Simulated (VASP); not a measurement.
Write the native input for VASP 6.6.1 that does the following.

```
Task                   : relaxation of the atoms
Functional             : PBEsol
Potentials or basis    : VASP PAW PBE potentials, release 64 (B, N)
Cutoff                 : 520 eV
k mesh                 : 9 × 9 × 6
Occupations            : gaussian, width 0.02 eV
Spin                   : no spin polarisation
Dipole correction      : no
Further INCAR settings : ALGO = Normal; EDIFF = 1e-07; IBRION = 2; EDIFFG = -0.002; NSW = 60
```

The structure of BN lies in POSCAR:

```
BN
1.0
    2.5310334579      0.0000000000      0.0000000000
   -1.2655167290      2.1919392724      0.0000000000
    0.0000000000      0.0000000000      4.2656941373
B N
2 2
Direct
    0.3333333333      0.6666666667     -0.0002373567
    0.6666666667      0.3333333333      0.4997626433
    0.3333333333      0.6666666667      0.3742373567
    0.6666666667      0.3333333333      0.8742373567
```

This cell differs from its parent crystal: strained cell.

These files were run (other wordings do the same):

INCAR

```
PREC     = Accurate       # precision mode
ENCUT    = 520            # plane-wave cutoff, eV
EDIFF    = 1E-7           # SCF threshold, eV
ISMEAR   = 0              # smearing method
SIGMA    = 0.02           # smearing width, eV
LREAL    = F              # projectors in reciprocal space
LASPH    = T              # aspherical terms in the spheres
NELM     = 120            # most SCF steps
ALGO     = Normal         # electronic algorithm
ISIF     = 2              # what is computed and relaxed
LWAVE    = F              # write WAVECAR
LCHARG   = F              # write CHGCAR
GGA      = PS             # functional
IBRION   = 2              # ionic algorithm
NSW      = 60             # ionic steps
EDIFFG   = -0.002         # ionic threshold
GGA_COMPAT= F            
NELMIN   = 4
```

KPOINTS

```
regular mesh
0
Gamma
  9 9 6
```

Potentials or basis: VASP PAW PBE potentials, release 64 (B, N).

Launch:

```console
$ cat potpaw_PBE.64/B/POTCAR potpaw_PBE.64/N/POTCAR > POTCAR
$ mpirun -np 1 vasp_std > vasp.out
```

Results of the run:

| Property | Result |
| --- | --- |
| Energy gained by relaxing | 0.0 meV/atom |
| Ionic steps | 3 |
| Pressure after relaxing | -1.9 GPa |
| Band gap on the k mesh | 4.88 eV (least direct gap 7.91 eV) |

Caveat: the cell differs from its parent crystal (strained cell); the PAW data sets were made with another functional, which shifts forces and pressure a little.

It took 36 s on 1 thread of Intel Xeon 8259CL, with other jobs on the host, peak memory 0.14 GiB.
